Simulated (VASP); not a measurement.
Set up this calculation in VASP 6.6.1, as the native input.

| Property | Result |
| --- | --- |
| Task | single point |
| Functional | PBE |
| Potentials or basis | VASP PAW PBE potentials, release 64 (Mg, H) |
| Cutoff | 600 eV |
| k mesh | 20 × 20 × 20 |
| Occupations | gaussian, width 0.1 eV |
| Spin | no spin polarisation |
| Dipole correction | no |
| Further INCAR settings | ALGO = Normal; EDIFF = 1e-06; NBANDS = 8 |

The structure of MgH lies in POSCAR:

```
MgH
1.0
    2.9161166288      0.0000000000      0.0000000000
    0.0000000000      2.9161166288      0.0000000000
    0.0000000000      0.0000000000      2.9161166288
Mg H
1 1
Direct
    0.0000000000      0.0000000000      0.0000000000
    0.5000000000      0.5000000000      0.5000000000
```

The cell was generated, and may not be a known phase.

These files were run (other wordings do the same):

INCAR

```
PREC = Accurate ; ENCUT = 600
EDIFF = 1E-6 ; ISMEAR = 0
SIGMA = 0.1 ; LREAL = False
LASPH = True ; NELM = 120
ALGO = Normal ; ISIF = 2
LWAVE = False ; LCHARG = False
GGA = PE ; NBANDS = 8
GGA_COMPAT = False
```

KPOINTS

```
Automatic mesh
0
Gamma
  20 20 20
```

Potentials or basis: VASP PAW PBE potentials, release 64 (Mg, H).

The run is started by

```sh
$ cat potpaw_PBE.64/Mg/POTCAR potpaw_PBE.64/H/POTCAR > POTCAR
$ mpirun -np 1 vasp_std > vasp.out
```

It gave:

```yaml
Pressure: -0.2 GPa
Band_gap_on_the_k_mesh: zero (an odd number of electrons rules out a gap without spin polarisation)
```

Caveat: an odd number of electrons without spin polarisation forces a metal; a magnetic or distorted state may lie lower.

It took 27 s on 1 thread of AMD EPYC 7R13 Processor (Zen 3) (shared host), peak memory 0.17 GiB.
